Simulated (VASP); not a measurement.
Runs of VASP 6.6.1 on MgSe. The structure is that of space group F-43m (No. 216), or close to it. The cells are those of the table. 

| level | cell | k mesh | smearing | gap on the mesh (eV) | pressure (GPa) |
| --- | --- | --- | --- | --- | --- |
| PBE | a = 4.240 Å, angles 60.0°, 2 atoms | 4 × 4 × 4 | gaussian 0.1 eV | 2.53 | (a) |
| PBE | a = 4.192 Å, angles 60.0°, 2 atoms | 2 × 2 × 2 | gaussian 0.0680285 eV | 2.59 | 4.8 |
| PBE+D4 | a = 4.199 Å, angles 60.0°, 2 atoms | 4 × 4 × 4 | gaussian 0.1 eV | 2.65 | -0.2 |
| BLYP | a = 4.199 Å, angles 60.0°, 2 atoms | 4 × 4 × 4 | gaussian 0.1 eV | 2.78 | (b) |
| PBE+D4 | a = 4.199 Å, angles 60.0°, 2 atoms | 4 × 4 × 4 | gaussian 0.01 eV | 2.65 | -0.2 |

Alike in all rows: task single point; potentials or basis VASP PAW PBE potentials, release 64 (Mg, Se); no spin polarisation; cutoff (eV) 600.

Question: Estimate the missing entries.

Answer: (a) 0.0; (b) 2.9.

Caveats: all runs use coarse meshes; the PAW data sets were made with another functional, which shifts forces and pressure a little (some runs).

A k mesh can miss the band edges, and the runs leave out spin-orbit coupling on Se.

Wall-clock times with 2 atoms in the input: PBE+D4 single point (2 runs), 9.3 to 16 s each; PBE single point (2 runs), 10 to 27 s each; BLYP single point, 26 s. They ran on one MPI rank of AMD EPYC 7R13 (Zen 3) or Intel Xeon 8259CL. The times give a sense of scale, and aren't a controlled comparison. The hosts were shared with other jobs.
